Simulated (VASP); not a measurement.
# ZnS (F-43m) in VASP: a series of runs

Runs on ZnS. Level: LDA. Tasks: elastic constants.

All numbers are computed with VASP 6.6.1; they aren't measurements. Logs are shortened: lines on timing, memory, paths and dates and some standing lists are left out, and cuts for length are marked.

### Step 1. The cell of the first run

It takes space group F-43m (No. 216, cubic). The conventional cell has a = 5.176 Å, b = 5.176 Å, c = 5.176 Å, α = 90.00°, β = 90.00°, γ = 90.00°. Zn (site symmetry -43m) has 4 S at 2.24 Å within 3.0 Å. Within 3.0 Å of S (site symmetry -43m) lie 4 Zn at 2.24 Å.

### Step 2. Elastic constants, LDA

Input file INCAR:

```
SYSTEM = ZnS
PREC = Accurate
ENCUT = 600
EDIFF = 1E-8
ISMEAR = 0
SIGMA = 0.01
LREAL = .FALSE.
LASPH = .TRUE.
NELM = 80
ALGO = Normal
ISIF = 3
LWAVE = .FALSE.
LCHARG = .TRUE.
NBANDS = 16
IBRION = 6
NFREE = 2
POTIM = 0.015
NSW = 1
```

Input file KPOINTS:

```
regular mesh
0
G
  8 8 8
  0 0 0
```

Input file POSCAR:

```
ZnS
1.0
    0.0000000000      2.5878863051      2.5878863051
    2.5878863051      0.0000000000      2.5878863051
    2.5878863051      2.5878863051      0.0000000000
Zn S
1 1
Direct
    0.7500000000      0.7500000000      0.7500000000
    0.0000000000      0.0000000000      0.0000000000
```

Potentials or basis: VASP PAW LDA potentials, release 64 (Zn, S).

Started as:

```console
> cat potpaw_LDA.64/Zn/POTCAR potpaw_LDA.64/S/POTCAR > POTCAR
> mpirun -np 1 vasp_std > vasp.out
```

OUTCAR:

```text
SYSTEM = ZnS
   PREC = Accurate
   ENCUT = 600
   EDIFF = 1E-8
   ISMEAR = 0
   LREAL = .FALSE.
   LASPH = .TRUE.
   NELM = 80
   ISIF = 3
   IBRION = 6
   NFREE = 2
   POTIM = 0.015
   NSW = 1

 ion  position               nearest neighbor table
   1  0.750  0.750  0.750-   2 2.24   2 2.24   2 2.24   2 2.24
   2  0.000  0.000  0.000-   1 2.24   1 2.24   1 2.24   1 2.24

  LATTYP: Found a face centered cubic cell.
 ALAT       =     5.1757726102

  Lattice vectors:

 A1 = (   0.0000000000,   2.5878863051,   2.5878863051)
 A2 = (   2.5878863051,   0.0000000000,   2.5878863051)
 A3 = (   2.5878863051,   2.5878863051,   0.0000000000)

Analysis of symmetry for initial positions (statically):
=====================================================================
 Subroutine PRICEL returns:
 Original cell was already a primitive cell.

 Routine SETGRP: Setting up the symmetry group for a
 face centered cubic supercell.

 Subroutine GETGRP returns: Found 24 space group operations
 (whereof 24 operations were pure point group operations)
 out of a pool of 48 trial point group operations.

The static configuration has the point symmetry T_d .

Analysis of symmetry for dynamics (positions and initial velocities):
=====================================================================
 Subroutine PRICEL returns:
 Original cell was already a primitive cell.

 Routine SETGRP: Setting up the symmetry group for a
 face centered cubic supercell.

 Subroutine GETGRP returns: Found 24 space group operations
 (whereof 24 operations were pure point group operations)
 out of a pool of 48 trial point group operations.

The dynamic configuration has the point symmetry T_d .

 Subroutine INISYM returns: Found 24 space group operations
 (whereof 24 operations are pure point group operations),
 and found     1 'primitive' translations

----------------------------------------------------------------------------------------

                                     Primitive cell

  volume of cell :      34.6630

  direct lattice vectors                    reciprocal lattice vectors
     0.000000000  2.587886305  2.587886305    -0.193207870  0.193207870  0.193207870
     2.587886305  0.000000000  2.587886305     0.193207870 -0.193207870  0.193207870
     2.587886305  2.587886305  0.000000000     0.193207870  0.193207870 -0.193207870

  length of vectors
     3.659823911  3.659823911  3.659823911     0.334645847  0.334645847  0.334645847

  position of ions in fractional coordinates (direct lattice)
     0.750000000  0.750000000  0.750000000
     0.000000000  0.000000000  0.000000000

  ion indices of the primitive-cell ions
   primitive index   ion index
                 1           1
                 2           2

----------------------------------------------------------------------------------------

 KPOINTS: regular mesh

Automatic generation of k-mesh.
 Grid dimensions read from file:
 generate k-points for:    8    8    8

 Generating k-lattice:
[... 103 lines left out ...]

 number of electron      18.0000010 magnetization

 Free energy of the ion-electron system (eV)
  ---------------------------------------------------
  ext. energy  EPLUGINS =         0.00000000
  ---------------------------------------------------
  free energy    TOTEN  =        -8.15168796 eV

  energy without entropy =       -8.15168796  energy(sigma->0) =       -8.15168796

------------------------ aborting loop because EDIFF is reached ----------------------------------------

  FORCE on cell =-STRESS in cart. coord.  units (eV):
  Direction    XX          YY          ZZ          XY          YZ          ZX
  --------------------------------------------------------------------------------------
  -------------------------------------------------------------------------------------
  Total        1.5823846      1.5823846      1.5823846      0.0000000     -0.0000000     -0.0000000
  in kB       73.1403528     73.1403528     73.1403528      0.0000000     -0.0000000     -0.0000000
  external PRESSURE =      73.1403528 kB  Pullay stress =       0.0000000 kB
[... 89 lines left out ...]
  FREE ENERGIE OF THE ION-ELECTRON SYSTEM (eV)
  ---------------------------------------------------
  free  energy   TOTEN  =        -8.1243706779 eV

  energy  without entropy=       -8.1243706779  energy(sigma->0) =       -8.12437068

[... ionic steps 4 to 14 ...]

--------------------------------------- Ionic step       15  -------------------------------------------

 number of electron      18.0000004 magnetization

------------------------ aborting loop because EDIFF is reached ----------------------------------------
[... 67 lines left out ...]
--------------------------------------- Ionic step       17  -------------------------------------------

 number of electron      18.0000010 magnetization

 Free energy of the ion-electron system (eV)
  ---------------------------------------------------
  ext. energy  EPLUGINS =         0.00000000
  ---------------------------------------------------
  free energy    TOTEN  =        -8.15072766 eV

  energy without entropy =       -8.15072766  energy(sigma->0) =       -8.15072766

 E-fermi :   3.3709     XC(G=0): -10.6433

 val. band max:        3.2587791539   @ k =   0.0000   0.0000   0.0000
 cond. band min:       5.7310684507   @ k =   0.0000   0.0000   0.0000
 fundamental gap:      2.4722892968
 Fermi energy:         3.3708756369

 k-point     1 :       0.0000    0.0000    0.0000
  band No.  band energies     occupation
      1     -10.8564      2.00000
      2      -3.8794      2.00000
      3      -3.8648      2.00000
      4      -3.8499      2.00000
      5      -3.2225      2.00000
      6      -3.2223      2.00000
[... 433 lines left out ...]
      3      -3.6269      2.00000
      4      -3.3330      2.00000
      5      -3.2113      2.00000
      6      -2.8834      2.00000
[... 8 lines left out ...]
     15      17.0285      0.00000
     16      18.0505      0.00000

 [... further k-points ...]

------------------------ aborting loop because EDIFF is reached ----------------------------------------

  FORCE on cell =-STRESS in cart. coord.  units (eV):
  Direction    XX          YY          ZZ          XY          YZ          ZX
  --------------------------------------------------------------------------------------
  -------------------------------------------------------------------------------------
  Total        1.5826194      1.5858291      1.5858291      0.0000000      0.1490528      0.0000000
  in kB       73.1512087     73.2995646     73.2995646      0.0000000      6.8894618      0.0000000
  external PRESSURE =      73.2501126 kB  Pullay stress =       0.0000000 kB
[... 17 lines left out ...]
  FREE ENERGIE OF THE ION-ELECTRON SYSTEM (eV)
  ---------------------------------------------------
  free  energy   TOTEN  =        -8.1507276595 eV

  energy  without entropy=       -8.1507276595  energy(sigma->0) =       -8.15072766

 INTERNAL STRAIN TENSORS FROM STRAINED CELLS
 ============================================

 INTERNAL STRAIN TENSOR FOR ION    1 for displacements in x,y,z  (eV/Angst):
          X           Y           Z          XY          YZ          ZX
  --------------------------------------------------------------------------------
  x    -0.00000    -0.00000    -0.00000    -0.00000     9.92812     0.00000
  y    -0.00000     0.00000    -0.00000    -0.00000     0.00000     9.92801
  z    -0.00000    -0.00000    -0.00000     9.92604     0.00000    -0.00000

 INTERNAL STRAIN TENSORS FROM DISPLACED ATOMS
 ============================================

 INTERNAL STRAIN TENSOR FOR ION    1 for displacements in x,y,z  (eV/Angst):
          X           Y           Z          XY          YZ          ZX
  --------------------------------------------------------------------------------
  x     0.00000     0.00000     0.00000     0.00000     9.92300     0.00000
  y     0.00000    -0.00000     0.00000     0.00000     0.00000     9.92300
  z     0.00000     0.00000     0.00000     9.92300     0.00000     0.00000

 INTERNAL STRAIN TENSOR FOR ION    2 for displacements in x,y,z  (eV/Angst):
          X           Y           Z          XY          YZ          ZX
  --------------------------------------------------------------------------------
  x     0.00000    -0.00000    -0.00000     0.00000    -9.92717     0.00000
  y     0.00000     0.00000     0.00000     0.00000     0.00000    -9.92717
  z    -0.00000    -0.00000     0.00000    -9.92717     0.00000     0.00000

 Eigenvectors and eigenvalues of the dynamical matrix
 ----------------------------------------------------

   1 f  =    9.852598 THz    61.905696 2PiTHz  328.647279 cm-1    40.747051 meV
             X         Y         Z           dx          dy          dz
      3.881829  3.881829  3.881829     0.000000    0.574187    0.000000
      0.000000  0.000000  0.000000     0.000000   -0.818724    0.000000
[... 21 lines left out ...]
   6 f/i=    0.006924 THz     0.043506 2PiTHz    0.230968 cm-1     0.028636 meV
             X         Y         Z           dx          dy          dz
      3.881829  3.881829  3.881829     0.000000    0.000000    0.818724
      0.000000  0.000000  0.000000     0.000000    0.000000    0.574187

--------------------------------------------------------------------------------------------------------

 ELASTIC MODULI CONTR FROM IONIC RELAXATION (kBar)
 Direction    XX          YY          ZZ          XY          YZ          ZX
 --------------------------------------------------------------------------------
 XX          -0.0000     -0.0000     -0.0000     -0.0000     -0.0000      0.0000
 YY          -0.0000     -0.0000     -0.0000     -0.0000     -0.0000      0.0000
 ZZ          -0.0000     -0.0000     -0.0000     -0.0000     -0.0000      0.0000
 XY          -0.0000     -0.0000     -0.0000   -532.5291      0.0000      0.0000
 YZ          -0.0000     -0.0000     -0.0000      0.0000   -532.5291     -0.0000
 ZX           0.0000      0.0000      0.0000      0.0000     -0.0000   -532.5291
 --------------------------------------------------------------------------------

 TOTAL ELASTIC MODULI (kBar)
 Direction    XX          YY          ZZ          XY          YZ          ZX
 --------------------------------------------------------------------------------
 XX        1379.3032    969.9902    969.9902     -0.0000     -0.0000      0.0000
 YY         969.9902   1379.3032    969.9902     -0.0000     -0.0000     -0.0000
 ZZ         969.9902    969.9902   1379.3032     -0.0000     -0.0000      0.0000
 XY          -0.0000     -0.0000     -0.0000    514.4147      0.0000      0.0000
 YZ          -0.0000     -0.0000     -0.0000      0.0000    514.4147     -0.0000
 ZX           0.0000     -0.0000      0.0000      0.0000     -0.0000    514.4147
 --------------------------------------------------------------------------------
```

It took 20 min on 1 thread of Intel Xeon Platinum 8259CL at 2.50GHz (Skylake/Cascade Lake), shared host; peak memory 0.29 GiB.

Results:

```yaml
Elastic_constants_C11_C12_C44: 145, 104, 51 GPa
Voigt_bulk_modulus: 118 GPa
Highest_phonon_frequency_at_Γ_LO-TO_splitting_left_out: 329 cm⁻¹
```

Phonon frequencies in cm⁻¹ (negative: imaginary):
```csv
q point,frequencies
"(0.000, 0.000, 0.000)",0 0 0 329 329 329
```

Elastic tensor in Voigt notation (GPa, in the Cartesian axes of the cell as first typed):
```
145 104 104   0   0   0
104 145 104   0   0   0
104 104 145   0   0   0
  0   0   0  51   0   0
  0   0   0   0  51   0
  0   0   0   0   0  51
```

Clamped-ion elastic tensor (GPa):
```
145 104 104   0   0   0
104 145 104   0   0   0
104 104 145   0   0   0
  0   0   0 105   0   0
  0   0   0   0 105   0
  0   0   0   0   0 105
```

On the elastic constants: the cell is under a pressure of 7.3 GPa, the mean of the first three numbers on the first "in kB" line of OUTCAR. With IBRION = 6, VASP's tables follow a convention in which the nine constants of the upper-left block (C11, C12, …, C33) lack the cell's pressure, while stability, moduli and sound speeds follow from the slopes of stress against strain, which include it. So 7.3 GPa was added to those nine, and the others, such as C44, are unchanged. That makes C11 145 GPa in place of 138, and the Voigt bulk modulus 118 GPa in place of 111. The table in the OUTCAR excerpt is as VASP printed it.

Caveat: the cell is under stress, which shifts elastic constants.

### Step 3. Elastic constants, LDA

This run uses another cell than the first one, of 17.81 Å³/atom.

Input file INCAR:

```
SYSTEM = ZnS
ALGO = Normal
EDIFF = 1E-8
ENCUT = 600
IBRION = 6
ISIF = 3
ISMEAR = 0
LASPH = .TRUE.
LCHARG = .FALSE.
LREAL = .FALSE.
LWAVE = .FALSE.
NBANDS = 16
NELM = 80
NFREE = 2
NSW = 1
POTIM = 0.015
PREC = Accurate
SIGMA = 0.01
```

Input file KPOINTS:

```
k-points
0
G
  8 8 8
  0 0 0
```

Input file POSCAR:

```
ZnS
1.0
    0.0000000000      2.6114713530      2.6114713530
    2.6114713530      0.0000000000      2.6114713530
    2.6114713530      2.6114713530      0.0000000000
Zn S
1 1
Direct
    0.7500000000      0.7500000000      0.7500000000
    0.0000000000      0.0000000000      0.0000000000
```

Potentials or basis: VASP PAW LDA potentials, release 64 (Zn, S).

Started as:

```console
> cat potpaw_LDA.64/Zn/POTCAR potpaw_LDA.64/S/POTCAR > POTCAR
> mpirun -np 1 vasp_std > vasp.out
```

Run time: 20 min. Hardware: 1 thread of Intel Xeon Platinum 8259CL at 2.50GHz (Skylake/Cascade Lake), shared host; peak memory 0.29 GiB.

The run converged. Its results:

```
Elastic constants C11, C12, C44                         : 134, 91, 52 GPa
Voigt bulk modulus                                      : 105 GPa
Highest phonon frequency at Γ, LO-TO splitting left out : 314 cm⁻¹
```

Phonon frequencies in cm⁻¹ (negative: imaginary):
```csv
q point,frequencies
"(0.000, 0.000, 0.000)",0 0 0 314 314 314
```

Elastic tensor in Voigt notation (GPa, in the Cartesian axes of the cell as first typed):
```
134  91  91   0   0   0
 91 134  91   0   0   0
 91  91 134   0   0   0
  0   0   0  52   0   0
  0   0   0   0  52   0
  0   0   0   0   0  52
```

Clamped-ion elastic tensor (GPa):
```
134  91  91   0   0   0
 91 134  91   0   0   0
 91  91 134   0   0   0
  0   0   0  95   0   0
  0   0   0   0  95   0
  0   0   0   0   0  95
```

On the elastic constants: here the cell is under a pressure of 4.3 GPa, so 4.3 GPa was added to the nine constants of the upper-left block (C11, C12, …, C33). That makes C11 134 GPa in place of 129, and the Voigt bulk modulus 105 GPa in place of 101.

Caveat: the cell is under stress, which shifts elastic constants.

### Step 4. Elastic constants, LDA

This run uses another cell than the first one, of 18.16 Å³/atom.

Input file INCAR:

```
ALGO = Normal
EDIFF = 1E-8
ENCUT = 600
IBRION = 6
ISIF = 3
ISMEAR = 0
LASPH = T
LCHARG = F
LREAL = F
LWAVE = F
NELM = 100
NFREE = 2
NSW = 1
POTIM = 0.015
PREC = Accurate
SIGMA = 0.01
```

Input file KPOINTS:

```
k-points
0
Gamma
  8 8 8
```

Input file POSCAR:

```
ZnS
1.0
    0.0000000000      2.6287198851      2.6287198851
    2.6287198851      0.0000000000      2.6287198851
    2.6287198851      2.6287198851      0.0000000000
Zn S
1 1
Direct
    0.7500000000      0.7500000000      0.7500000000
    0.0000000000      0.0000000000      0.0000000000
```

Started as:

```console
> cat potpaw_LDA.64/Zn/POTCAR potpaw_LDA.64/S/POTCAR > POTCAR
> mpirun -np 1 vasp_std > vasp.out
```

Wall time 18 min (1 thread of Intel Xeon Platinum 8259CL at 2.50GHz (Skylake/Cascade Lake), shared host); peak memory 0.29 GiB.

It converged, with:

- Elastic constants C11, C12, C44: 126, 82, 52 GPa
- Voigt bulk modulus: 96 GPa
- Highest phonon frequency at Γ, LO-TO splitting left out: 303 cm⁻¹

Phonon frequencies in cm⁻¹ (negative: imaginary):
```csv
q point,frequencies
"(0.000, 0.000, 0.000)",0 0 0 303 303 303
```

Elastic tensor in Voigt notation (GPa, in the Cartesian axes of the cell as first typed):
```
126  82  82   0   0   0
 82 126  82   0   0   0
 82  82 126   0   0   0
  0   0   0  52   0   0
  0   0   0   0  52   0
  0   0   0   0   0  52
```

Clamped-ion elastic tensor (GPa):
```
126  82  82   0   0   0
 82 126  82   0   0   0
 82  82 126   0   0   0
  0   0   0  89   0   0
  0   0   0   0  89   0
  0   0   0   0   0  89
```

On the elastic constants: here the cell is under a pressure of 2.3 GPa, so 2.3 GPa was added to the nine constants of the upper-left block (C11, C12, …, C33). That makes C11 126 GPa in place of 123, and the Voigt bulk modulus 96 GPa in place of 94.

Caveat: the cell is under stress, which shifts elastic constants.
